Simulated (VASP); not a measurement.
Wanted: the native input for a VASP 6.6.1 run.

```yaml
Task: single point
Functional: PBE
Potentials_or_basis: VASP PAW PBE potentials, release 64 (Ti_sv, O)
Cutoff: 600 eV
k_mesh: 3 × 3 × 4, shifted
Occupations: gaussian, width 0.01 eV
Spin: no spin polarisation
Dipole_correction: no
Further_INCAR_settings: ALGO = Normal; EDIFF = 1e-06; NBANDS = 33
```

The structure of TiO2 lies in POSCAR:

```
TiO2
1.0
    4.5922000000      0.0000000000      0.0000000000
    0.0000000000      4.5922000000      0.0000000000
    0.0000000000      0.0000000000      2.9574000000
Ti O
2 4
Direct
    0.0000000000      0.0000000000      0.0000000000
    0.5000000000      0.5000000000      0.5000000000
    0.3049600000      0.3049600000      0.0000000000
    0.1950400000      0.8049600000      0.5000000000
    0.6950400000      0.6950400000      0.0000000000
    0.8049600000      0.1950400000      0.5000000000
```

These files were run (other wordings do the same):

INCAR

```
PREC = Accurate
ENCUT = 600
EDIFF = 1E-6
ISMEAR = 0
SIGMA = 0.01
LREAL = F
LASPH = T
NELM = 120
ALGO = Normal
ISIF = 2
LWAVE = F
LCHARG = F
GGA = PE
NBANDS = 33
GGA_COMPAT = F
```

KPOINTS

```
Automatic mesh
0
Gamma
  3 3 4
  0 0 0.5
```

Potentials or basis: VASP PAW PBE potentials, release 64 (Ti_sv, O).

Launch:

```console
$ cat potpaw_PBE.64/Ti_sv/POTCAR potpaw_PBE.64/O/POTCAR > POTCAR
$ mpirun -np 1 vasp_std > vasp.out
```

Results of the run:

```
Pressure               : 5.8 GPa
Largest force          : 0.124 eV/Å
Band gap on the k mesh : 2.11 eV (least direct gap 2.32 eV)
```

Caveat: the k points lie up to 0.53 Å⁻¹ apart; a shifted mesh leaves out Γ, where band edges can lie.

Run time: 22 s on 1 thread of Intel Xeon 8481C, with other jobs on the host, peak memory 0.19 GiB.
